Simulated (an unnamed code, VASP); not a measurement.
CsCl: VASP beside the unnamed code

```
Cs Cl
1.0
     4.07549    0.00000    0.00000
     0.00000    4.07549    0.00000
     0.00000    0.00000    4.07549
Cs Cl
1 1
Cartesian
  0.0000 0.0000 0.0000
  2.0377 2.0377 2.0377
```

Alike in both runs: task single point; functional PBE; k mesh 6 × 6 × 6; occupations gaussian, width 0.02 eV; no spin polarisation.

|  | VASP | unnamed code |
| --- | --- | --- |
| version | VASP 6.6.1 | unnamed code |
| potentials or method | VASP PAW PBE potentials, release 64 (Cs_sv, Cl), cutoff 500 eV | scalar-relativistic, plane waves, PAW |
| valence electrons in the cell | 16 | 16 |

|  | VASP | unnamed code | unnamed code less VASP |
| --- | --- | --- | --- |
| gap on the k mesh at the Fermi level (eV) | 5.36 | 5.37 | +0.010 |
| least direct gap on the mesh (eV) | 5.36 | 5.37 | +0.010 |
| pressure (GPa) | 1.8 | 1.7 | -0.03 |

Neither program's run includes spin-orbit coupling.

How long it took:

|  | VASP | unnamed code |
| --- | --- | --- |
| wall time | not given | 1.4 s |
| run on | 1 core | 1 thread |
| processor | Intel Xeon 8259CL | Intel Xeon Platinum 8259CL (Skylake/Cascade Lake) |
| launch command | `mpirun -np 1 vasp_std > vasp.out` | `dft run input.yaml --threads 1 --pin off --max-ram 2560MiB --backend cpu --events-out ev --progress --plain --runs-dir out` |

Each time is that of a single run on a host shared with other jobs, which can slow it. A time includes anything else that the run computed. The unnamed code was a development build. These times show the scale of the cost.
